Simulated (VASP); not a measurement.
CaPd, 2 atoms in the cell. The structure is cubic, space group Pm-3m (No. 221). The conventional cell has a = 3.506 Å, b = 3.506 Å, c = 3.506 Å, α = 90.00°, β = 90.00°, γ = 90.00°. Within 4.0 Å of Ca (site symmetry m-3m) lie 8 Pd at 3.04 Å and 6 Ca at 3.51 Å. Within 4.0 Å of Pd (site symmetry m-3m) lie 8 Ca at 3.04 Å and 6 Pd at 3.51 Å. 

```yaml
Program: VASP 6.6.1
Task: single point
Functional: PBEsol
Potentials_or_basis: VASP PAW PBE potentials, release 64 (Ca_sv, Pd)
Cutoff: 500 eV
k_mesh: 14 × 14 × 14
Occupations: gaussian, width 0.15 eV
Spin: no spin polarisation
Dipole_correction: no
Further_INCAR_settings: ALGO = Normal; EDIFF = 1e-06; NBANDS = 17
```

Potentials or basis: VASP PAW PBE potentials, release 64 (Ca_sv, Pd).

Run with:

```console
$ cat potpaw_PBE.64/Ca_sv/POTCAR potpaw_PBE.64/Pd/POTCAR > POTCAR
$ mpirun -np 1 vasp_std > vasp.out
```

Hardware: 1 thread of Intel(R) Xeon(R) Processor (Emerald Rapids), with other jobs on the host.

Estimate the wall time of this run.

Wall time 74 s on 1 thread of Intel(R) Xeon(R) Processor (Emerald Rapids), on a shared host, peak memory 0.22 GiB. Counts: scf iterations 12, k points 120.
